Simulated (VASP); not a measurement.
# Ca2C (Pnma) in VASP: notebook, part 2 of 2

VASP 6.6.1.

**4. Single point, PBE**

This run uses another cell than the first one, of 14.57 Å³/atom.

INCAR

```
PREC = Accurate ; ENCUT = 520
EDIFF = 1E-7 ; ISMEAR = 0
SIGMA = 0.1 ; LREAL = F
LASPH = T ; NELM = 80
ALGO = Normal ; ISIF = 2
LWAVE = F ; LCHARG = F
GGA = PE ; NBANDS = 60
```

KPOINTS

```
regular mesh
0
Gamma
  4 6 4
```

POSCAR

```
Ca2C
1.0
    6.0549399764      0.0000000000      0.0000000000
    0.0000000000      3.9773699849      0.0000000000
    0.0000000000      0.0000000000      7.2607498801
Ca C
8 4
Direct
    0.3471055644      0.7500000000      0.0880401206
    0.6528944356      0.2500000000      0.9119598794
    0.8471055644      0.7500000000      0.4119598794
    0.1528944356      0.2500000000      0.5880401206
    0.0115887448      0.2500000000      0.1751128012
    0.9884112552      0.7500000000      0.8248871988
    0.5115887448      0.2500000000      0.3248871988
    0.4884112552      0.7500000000      0.6751128012
    0.7513563805      0.2500000000      0.5931263213
    0.2486436195      0.7500000000      0.4068736787
    0.2513563805      0.2500000000      0.9068736787
    0.7486436195      0.7500000000      0.0931263213
```

Potentials or basis: VASP PAW PBE potentials, release 64 (Ca_sv, C).

Run with:

```bash
$ cat potpaw_PBE.64/Ca_sv/POTCAR potpaw_PBE.64/C/POTCAR > POTCAR
$ mpirun -np 1 vasp_std > vasp.out
```

OUTCAR:

```text
PREC = Accurate
   ENCUT = 520
   EDIFF = 1E-7
   ISMEAR = 0
   LREAL = F
   LASPH = T
   NELM = 80
   ISIF = 2
   GGA = PE

 ion  position               nearest neighbor table
   1  0.347  0.750  0.088-  10 2.39  12 2.43  11 2.45  11 2.45   7 2.81   7 2.81   6 2.89   5 2.91
                             5 2.91   2 3.00   2 3.00   8 3.12
   2  0.653  0.250  0.912-   9 2.39  11 2.43  12 2.45  12 2.45   8 2.81   8 2.81   5 2.89   6 2.91
                             6 2.91   1 3.00   1 3.00   7 3.12
   3  0.847  0.750  0.412-  12 2.39  10 2.43   9 2.45   9 2.45   5 2.81   5 2.81   8 2.89   7 2.91
                             7 2.91   4 3.00   4 3.00   6 3.12
   4  0.153  0.250  0.588-  11 2.39   9 2.43  10 2.45  10 2.45   6 2.81   6 2.81   7 2.89   8 2.91
                             8 2.91   3 3.00   3 3.00   5 3.12
   5  0.012  0.250  0.175-  11 2.43  12 2.62  12 2.62   3 2.81   3 2.81   2 2.89   1 2.91   1 2.91
                             4 3.12
   6  0.988  0.750  0.825-  12 2.43  11 2.62  11 2.62   4 2.81   4 2.81   1 2.89   2 2.91   2 2.91
                             3 3.12
[... 1736 lines left out ...]
 [... further k-points ...]

------------------------ aborting loop because EDIFF is reached ----------------------------------------

  FORCE on cell =-STRESS in cart. coord.  units (eV):
  Direction    XX          YY          ZZ          XY          YZ          ZX
  --------------------------------------------------------------------------------------
  -------------------------------------------------------------------------------------
  Total       26.7455744     26.8383248     26.8543875      0.0000000      0.0000000      0.0000000
  in kB      245.0615646    245.9114081    246.0585858      0.0000000      0.0000000      0.0000000
  external PRESSURE =     245.6771862 kB  Pullay stress =       0.0000000 kB

 VOLUME and BASIS-vectors are now :
 -----------------------------------------------------------------------------
  energy-cutoff  :      520.00
  volume of cell :      174.86
      direct lattice vectors                 reciprocal lattice vectors
     6.054939976  0.000000000  0.000000000     0.165154403  0.000000000  0.000000000
     0.000000000  3.977369985  0.000000000     0.000000000  0.251422423  0.000000000
     0.000000000  0.000000000  7.260749880     0.000000000  0.000000000  0.137726821

 POSITION                                       TOTAL-FORCE (eV/Angst)
 -----------------------------------------------------------------------------------
      2.10170      2.98303      0.63924         0.000462      0.000000     -0.000471
      3.95324      0.99434      6.62151        -0.000462     -0.000000      0.000471
      5.12917      2.98303      2.99114         0.000462     -0.000000      0.000471
      0.92577      0.99434      4.26961        -0.000462      0.000000     -0.000471
      0.07017      0.99434      1.27145         0.014694     -0.000000      0.011536
      5.98477      2.98303      5.98930        -0.014694      0.000000     -0.011536
      3.09764      0.99434      2.35892         0.014694      0.000000     -0.011536
      2.95730      2.98303      4.90183        -0.014694      0.000000      0.011536
      4.54942      0.99434      4.30654        -0.000327     -0.000000      0.004635
      1.50552      2.98303      2.95421         0.000327      0.000000     -0.004635
      1.52195      0.99434      6.58458        -0.000327      0.000000     -0.004635
      4.53299      2.98303      0.67617         0.000327      0.000000      0.004635
 -----------------------------------------------------------------------------------
    total drift:                                0.000000     -0.000000      0.000000

  FREE ENERGIE OF THE ION-ELECTRON SYSTEM (eV)
  ---------------------------------------------------
  free  energy   TOTEN  =       -44.2709069297 eV

  energy  without entropy=      -44.2709068584  energy(sigma->0) =      -44.27090689
```

OSZICAR:

```text
N       E                     dE             d eps       ncg     rms          rms(c)
DAV:   1     0.109970037448E+04    0.10997E+04   -0.47849E+04  4320   0.165E+03
DAV:   2     0.536127308579E+02   -0.10461E+04   -0.10200E+04  4356   0.507E+02
DAV:   3    -0.459343567255E+02   -0.99547E+02   -0.96580E+02  6480   0.119E+02
DAV:   4    -0.530289320354E+02   -0.70946E+01   -0.70566E+01  6472   0.282E+01
DAV:   5    -0.536065491086E+02   -0.57762E+00   -0.57700E+00  6504   0.690E+00    0.178E+01
DAV:   6    -0.443932668567E+02    0.92133E+01   -0.71691E+01  5460   0.208E+01    0.772E+00
DAV:   7    -0.443105056925E+02    0.82761E-01   -0.82156E+00  5512   0.764E+00    0.301E+00
DAV:   8    -0.442696474144E+02    0.40858E-01   -0.53169E-01  5624   0.277E+00    0.107E+00
DAV:   9    -0.442696305299E+02    0.16884E-04   -0.10407E-01  6520   0.993E-01    0.364E-01
DAV:  10    -0.442705638596E+02   -0.93333E-03   -0.12720E-02  6072   0.403E-01    0.175E-01
DAV:  11    -0.442710064576E+02   -0.44260E-03   -0.15783E-03  5672   0.149E-01    0.763E-02
DAV:  12    -0.442709074390E+02    0.99019E-04   -0.47024E-04  5632   0.805E-02    0.189E-02
DAV:  13    -0.442709084012E+02   -0.96217E-06   -0.60812E-05  6800   0.299E-02    0.476E-03
DAV:  14    -0.442709079625E+02    0.43869E-06   -0.76227E-06  6104   0.103E-02    0.312E-03
DAV:  15    -0.442709072167E+02    0.74575E-06   -0.17645E-06  4456   0.352E-03    0.120E-03
DAV:  16    -0.442709069267E+02    0.28999E-06   -0.39521E-07  3908   0.217E-03    0.435E-04
DAV:  17    -0.442709069297E+02   -0.29722E-08   -0.21953E-08  2724   0.787E-04
   1 F= -.44270907E+02 E0= -.44270907E+02  d E =-.712846E-07
```

Wall time 8 min (1 thread of Intel Xeon Platinum 8488C (Sapphire Rapids), shared host); peak memory 0.43 GiB.

What came out:

```
Free energy            : -44.2709 eV
Pressure               : 24.6 GPa
Largest force          : 0.019 eV/Å
Band gap on the k mesh : 0.62 eV
```

Forces in eV/Å, atoms in the order of the input:
```
Ca   0.000  0.000  0.000
Ca   0.000  0.000  0.000
Ca   0.000  0.000  0.000
Ca   0.000  0.000  0.000
Ca   0.015  0.000  0.012
Ca  -0.015  0.000 -0.012
Ca   0.015  0.000 -0.012
Ca  -0.015  0.000  0.012
C    0.000  0.000  0.005
C    0.000  0.000 -0.005
C    0.000  0.000 -0.005
C    0.000  0.000  0.005
```

Stress tensor (GPa, compression positive):
```
24.51  0.00  0.00
 0.00 24.59  0.00
 0.00  0.00 24.61
```

Levels at points of the mesh, in eV from the valence-band top:
| k point | band 45 | band 46 | band 47 | band 48 | band 49 | band 50 | band 51 | band 52 |
| --- | --- | --- | --- | --- | --- | --- | --- | --- |
| (0.00, 0.00, 0.00) | -1.15 | -0.45 | -0.28 | 0.00 | 0.62 | 1.80 | 1.88 | 1.89 |
| (0.50, 0.00, 0.00) | -0.92 | -0.92 | -0.52 | -0.52 | 1.49 | 1.49 | 2.48 | 2.48 |
| (0.00, 0.50, 0.00) | -0.48 | -0.48 | -0.35 | -0.35 | 1.68 | 1.68 | 1.96 | 1.96 |
| (0.50, 0.50, 0.00) | -0.64 | -0.64 | -0.64 | -0.64 | 2.24 | 2.24 | 2.24 | 2.24 |
| (0.00, 0.00, 0.50) | -0.44 | -0.44 | -0.25 | -0.25 | 1.46 | 1.46 | 1.96 | 1.96 |
| (0.50, 0.00, 0.50) | -0.79 | -0.79 | -0.51 | -0.51 | 1.95 | 1.95 | 2.44 | 2.44 |
| (0.00, 0.50, 0.50) | -0.50 | -0.50 | -0.34 | -0.34 | 1.33 | 1.33 | 1.66 | 1.66 |
| (0.50, 0.50, 0.50) | -0.51 | -0.51 | -0.51 | -0.51 | 2.20 | 2.20 | 2.20 | 2.20 |

Caveat: the cell stands under pressure; semilocal functionals underestimate gaps, and a narrow one can read as zero. A k mesh can miss the band edges.

**5. Overview**

```tsv
cell	smearing	gap on the mesh (eV)	pressure (GPa)	largest force (eV/Å)
a = 6.602, b = 4.293, c = 7.743 Å, 12 atoms, atomic positions A	gaussian 0.02 eV	0.76	3.4	0.02
a = 6.613, b = 4.466, c = 8.379 Å, 12 atoms, atomic positions B	gaussian 0.02 eV	0.69	-1.6	0.02
a = 6.055, b = 3.977, c = 7.261 Å, 12 atoms, atomic positions C	gaussian 0.1 eV	0.62	24.6	0.02
```

Alike in all rows: task single point; level PBE; potentials or basis VASP PAW PBE potentials, release 64 (Ca_sv, C); no spin polarisation; k mesh 4 × 6 × 4; cutoff (eV) 520.

Caveats: semilocal functionals underestimate gaps, and a narrow one can read as zero; the cell stands under pressure (at least some runs).

Absolute energies hang on the potentials; compare differences alone.
